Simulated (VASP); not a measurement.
# CoO (I4/mmm) in VASP: further runs, part 2 of 2

VASP 6.6.1.

## (3) Single point, PBEsol, collinear spin, ferromagnetic start (9.32 Å³/atom)

This run uses another cell than the first one, of 9.32 Å³/atom.

INCAR reads:

```
  PREC = Accurate
  ENCUT = 520
  EDIFF = 1E-6
  ISMEAR = 0
  SIGMA = 0.1
  LREAL = False
  LASPH = True
  NELM = 150
  ALGO = Normal
  ISIF = 2
  LWAVE = False
  LCHARG = False
  ISPIN = 2
  MAGMOM = 2.57 0.32
  LORBIT = 11
  LMAXMIX = 4
  GGA = PS
  NBANDS = 18
```

KPOINTS reads:

```
regular mesh
0
Gamma
  20 20 20
```

POSCAR reads:

```
CoO
1.0
   -1.4880832668      1.4880832668      2.1039325954
    1.4880832668     -1.4880832668      2.1039325954
    1.4880832668      1.4880832668     -2.1039325954
Co O
1 1
Direct
    0.0000000000      0.0000000000      0.0000000000
    0.5000000000      0.5000000000      0.0000000000
```

Potentials or basis: VASP PAW PBE potentials, release 64 (Co, O).

On the command line:

```console
$ cat potpaw_PBE.64/Co/POTCAR potpaw_PBE.64/O/POTCAR > POTCAR
$ mpirun -np 1 vasp_std > vasp.out
```

OUTCAR:

```text
PREC = Accurate
   ENCUT = 520
   EDIFF = 1E-6
   ISMEAR = 0
   LREAL = False
   LASPH = True
   NELM = 150
   ISIF = 2
   ISPIN = 2
   LORBIT = 11
   GGA = PS

 ion  position               nearest neighbor table
   1  0.000  0.000  0.000-   2 2.10   2 2.10   2 2.10   2 2.10   2 2.10   2 2.10
   2  0.500  0.500  0.000-   1 2.10   1 2.10   1 2.10   1 2.10   1 2.10   1 2.10

  LATTYP: Found a body centered tetragonal cell.
 ALAT       =     2.9761665336
 C/A-ratio  =     1.4138540782

  Lattice vectors:

 A1 = (  -1.4880832668,   1.4880832668,   2.1039325954)
 A2 = (   1.4880832668,  -1.4880832668,   2.1039325954)
 A3 = (   1.4880832668,   1.4880832668,  -2.1039325954)

Analysis of symmetry for initial positions (statically):
=====================================================================
 Subroutine PRICEL returns:
 Original cell was already a primitive cell.

 Routine SETGRP: Setting up the symmetry group for a
 body centered tetragonal supercell.

 Subroutine GETGRP returns: Found 16 space group operations
 (whereof 16 operations were pure point group operations)
 out of a pool of 16 trial point group operations.

The static configuration has the point symmetry D_4h.

Analysis of symmetry for dynamics (positions and initial velocities):
=====================================================================
 Subroutine PRICEL returns:
 Original cell was already a primitive cell.

 Routine SETGRP: Setting up the symmetry group for a
 body centered tetragonal supercell.

 Subroutine GETGRP returns: Found 16 space group operations
 (whereof 16 operations were pure point group operations)
 out of a pool of 16 trial point group operations.

The dynamic configuration has the point symmetry D_4h.

Analysis of structural, dynamic, and magnetic symmetry:
=====================================================================
 Subroutine PRICEL returns:
 Original cell was already a primitive cell.

 Routine SETGRP: Setting up the symmetry group for a
 body centered tetragonal supercell.

 Subroutine GETGRP returns: Found 16 space group operations
 (whereof 16 operations were pure point group operations)
 out of a pool of 16 trial point group operations.

The overall configuration has the point symmetry D_4h.

 Subroutine INISYM returns: Found 16 space group operations
 (whereof 16 operations are pure point group operations),
 and found     1 'primitive' translations

----------------------------------------------------------------------------------------

                                     Primitive cell

  volume of cell :      18.6357

  direct lattice vectors                    reciprocal lattice vectors
    -1.488083267  1.488083267  2.103932595     0.000000000  0.336002703  0.237650199
     1.488083267 -1.488083267  2.103932595     0.336002703  0.000000000  0.237650199
     1.488083267  1.488083267 -2.103932595     0.336002703  0.336002703  0.000000000

  length of vectors
     2.975788296  2.975788296  2.975788296     0.411552468  0.411552468  0.475179580

  position of ions in fractional coordinates (direct lattice)
     0.000000000  0.000000000  0.000000000
     0.500000000  0.500000000  0.000000000

  ion indices of the primitive-cell ions
   primitive index   ion index
                 1           1
[... 60 lines left out ...]
   ions per type =               1   1
   NGX,Y,Z   is equivalent  to a cutoff of  13.41, 13.41, 13.41 a.u.
   NGXF,Y,Z  is equivalent  to a cutoff of  26.82, 26.82, 26.82 a.u.
 SYSTEM =  unknown system
   PREC   = accura    normal or accurate (medium, high low for compatibility)
   ISTART =      0    job   : 0-new  1-cont  2-samecut
   ICHARG =      2    charge: 1-file 2-atom 10-const
   ISPIN  =      2    spin polarized calculation?
   LNONCOLLINEAR =      F non collinear calculations
   LSORBIT =      F    spin-orbit coupling
   LASPH  =      T    aspherical Exc in radial PAW
   ENCUT  =  520.0 eV  38.22 Ry    6.18 a.u.   5.53  5.53  5.53*2*pi/ulx,y,z
   NELM   =    150;   NELMIN=  2; NELMDL= -5     # of ELM steps
   EDIFF  = 0.1E-05   stopping-criterion for ELM
   LREAL  =      F    real-space projection
   EDIFFG = 0.1E-04   stopping-criterion for IOM
   NSW    =      0    number of steps for IOM
   IBRION =     -1    ionic relax: 0-MD 1-quasi-New 2-CG
   NFREE  =      0    steps in history (QN), initial steepest desc. (CG)
   ISIF   =      2    stress and relaxation
   ISYM   =      2    0-nonsym 1-usesym 2-fastsym
   POTIM  = 0.5000    time-step for ionic-motion
   TEBEG  =    0.0;   TEEND  =   0.0 temperature during run
   PSTRESS=    0.0 pullay stress
   NELECT =      15.0000    total number of electrons
   NUPDOWN=      -1.0000    fix difference up-down
   EMIN   =  10.00;   EMAX   =-10.00  energy-range for DOS
   EFERMI =   0.00;   METHOD = LEGACY
   ISMEAR =     0;   SIGMA  =   0.10  broadening in eV -4-tet -1-fermi 0-gaus
   EFERMI_NEDOS =   21; number of points for ismear=-14 and -15
   IALGO  =     38    algorithm
   IMIX   =      4    mixing-type and parameters
     AMIX     =   0.40;   BMIX     =  1.00
     AMIX_MAG =   1.60;   BMIX_MAG =  1.00
  volume/ion in A,a.u.               =       9.32        62.88
  Fermi-wavevector in a.u.,A,eV,Ry     =   1.522848  2.877765 31.552799  2.319065
  Thomas-Fermi vector in A             =   2.631371
   LORBIT       =     11    0 simple, 1 ext, 2 COOP (PROOUT), +10 PAW based schemes
   GGA     = PS    functional components
   LHFCALC =     F    Hartree Fock is set to
   AEXX    =    0.0000 exact exchange contribution
   IVDW    =     0    specifies the selected vdW correction
   LEPSILON=     F    determine dielectric tensor
   LRPA    =     F    only Hartree local field effects (RPA)
 spin polarized calculation
 Gauss-broadening in eV      SIGMA  =   0.10
  energy-cutoff  :      520.00
  volume of cell :       18.64
 maximum number of plane-waves:       531
 NGX is ok and might be reduce to    24

 number of electron      14.9999999 magnetization       2.8374840

 Free energy of the ion-electron system (eV)
  ---------------------------------------------------
  ext. energy  EPLUGINS =         0.00000000
  ---------------------------------------------------
  free energy    TOTEN  =       -13.98864036 eV

  energy without entropy =      -13.96809790  energy(sigma->0) =      -13.97836913

 E-fermi :   8.3453     XC(G=0): -12.8713

 val. band max:        8.3451030277   @ k =  -0.2500  -0.4000   0.2000
 cond. band min:       8.3470208474   @ k =  -0.4000   0.1000   0.0000
 fundamental gap:      0.0019178197
 Fermi energy:         8.3452579645

 spin component 1

 k-point     1 :       0.0000    0.0000    0.0000
  band No.  band energies     occupation
      1     -12.2314      1.00000
      2       4.9534      1.00000
      3       4.9541      1.00000
      4       4.9541      1.00000
      5       5.0693      1.00000
      6       5.0696      1.00000
[... 493 lines left out ...]
     17      35.6733      0.00000
     18      37.9531      0.00000

 [... further k-points ...]

 spin component 2

 k-point     1 :       0.0000    0.0000    0.0000
  band No.  band energies     occupation
      1     -11.7241      1.00000
      2       5.5303      1.00000
      3       5.5315      1.00000
      4       5.5315      1.00000
      5       7.1548      1.00000
      6       7.1548      1.00000
[... 493 lines left out ...]
     17      36.0846      0.00000
     18      38.5221      0.00000

 [... further k-points ...]
[... 5 lines left out ...]
  --------------------------------------------------------------------------------------
  -------------------------------------------------------------------------------------
  Total       -0.6408349     -0.6408349     -0.6375634      0.0000000     -0.0000000      0.0000000
  in kB      -55.0947820    -55.0947820    -54.8135187      0.0000000     -0.0000000      0.0000000
  external PRESSURE =     -55.0010276 kB  Pullay stress =       0.0000000 kB

 VOLUME and BASIS-vectors are now :
 -----------------------------------------------------------------------------
  energy-cutoff  :      520.00
  volume of cell :       18.64
      direct lattice vectors                 reciprocal lattice vectors
    -1.488083267  1.488083267  2.103932595     0.000000000  0.336002703  0.237650199
     1.488083267 -1.488083267  2.103932595     0.336002703  0.000000000  0.237650199
     1.488083267  1.488083267 -2.103932595     0.336002703  0.336002703  0.000000000

 POSITION                                       TOTAL-FORCE (eV/Angst)
 -----------------------------------------------------------------------------------
      0.00000      0.00000      0.00000         0.000000     -0.000000      0.000000
      0.00000      0.00000      2.10393        -0.000000      0.000000      0.000000
 -----------------------------------------------------------------------------------
    total drift:                               -0.000000      0.000000     -0.000000

  FREE ENERGIE OF THE ION-ELECTRON SYSTEM (eV)
  ---------------------------------------------------
  free  energy   TOTEN  =       -13.9886403551 eV

  energy  without entropy=      -13.9680978962  energy(sigma->0) =      -13.97836913

 total charge

# of ion       s       p       d       tot
------------------------------------------
    1        0.307   0.385   7.177   7.869
    2        1.551   3.414   0.000   4.965
--------------------------------------------------
tot          1.858   3.800   7.177  12.835

 magnetization (x)

# of ion       s       p       d       tot
------------------------------------------
    1        0.020   0.018   2.455   2.494
    2        0.030   0.264   0.000   0.294
--------------------------------------------------
tot          0.050   0.283   2.455   2.788
```

OSZICAR:

```text
N       E                     dE             d eps       ncg     rms          rms(c)
DAV:   1     0.763734461324E+02    0.76373E+02   -0.66240E+03 48000   0.967E+02
DAV:   2    -0.116916845554E+02   -0.88065E+02   -0.75899E+02 48644   0.223E+02
DAV:   3    -0.164059054683E+02   -0.47142E+01   -0.45905E+01 53996   0.548E+01
DAV:   4    -0.164528685345E+02   -0.46963E-01   -0.46927E-01 56652   0.520E+00
DAV:   5    -0.164539289194E+02   -0.10604E-02   -0.10602E-02 57072   0.778E-01    0.158E+01
DAV:   6    -0.152784088684E+02    0.11755E+01   -0.15515E+01 58558   0.611E+01    0.194E+01
DAV:   7    -0.140759584258E+02    0.12025E+01   -0.63537E+00 57410   0.460E+01    0.774E+00
DAV:   8    -0.140044213339E+02    0.71537E-01   -0.34207E-01 65426   0.805E+00    0.430E+00
DAV:   9    -0.139890043728E+02    0.15417E-01   -0.13741E-01 67322   0.633E+00    0.184E+00
DAV:  10    -0.139909269434E+02   -0.19226E-02   -0.23154E-02 66908   0.222E+00    0.975E-01
DAV:  11    -0.139886814885E+02    0.22455E-02   -0.24135E-02 64978   0.259E+00    0.232E-01
DAV:  12    -0.139886843572E+02   -0.28687E-05   -0.17766E-03 53820   0.377E-01    0.719E-02
DAV:  13    -0.139886487578E+02    0.35599E-04   -0.80985E-05 64116   0.765E-02    0.479E-02
DAV:  14    -0.139886398049E+02    0.89528E-05   -0.30907E-05 68684   0.583E-02    0.121E-02
DAV:  15    -0.139886403551E+02   -0.55011E-06   -0.22881E-06 42242   0.169E-02
   1 F= -.13988640E+02 E0= -.13978369E+02  d E =-.205425E-01  mag=     2.8378
```

Run time: 6.5 min. Hardware: 1 thread of Intel Xeon Platinum 8259CL at 2.50GHz (Skylake/Cascade Lake), shared host; peak memory 0.42 GiB.

What came out:

* Free energy: -13.9886 eV
* Pressure: -5.5 GPa
* Net moment: 2.84 μB per cell
* Site moments: Co +2.49; O +0.29 μB
* Valence electrons inside the program's atomic spheres: Co 7.87; O 4.96

Caveat: the cell stands under tension; the PAW data sets were made with another functional, which shifts forces and pressure a little; a cell with one magnetic atom can't hold antiferromagnetic order, which such compounds often take; semilocal functionals often make such compounds metallic where correlation or magnetic order opens a gap, which also shifts bond lengths.
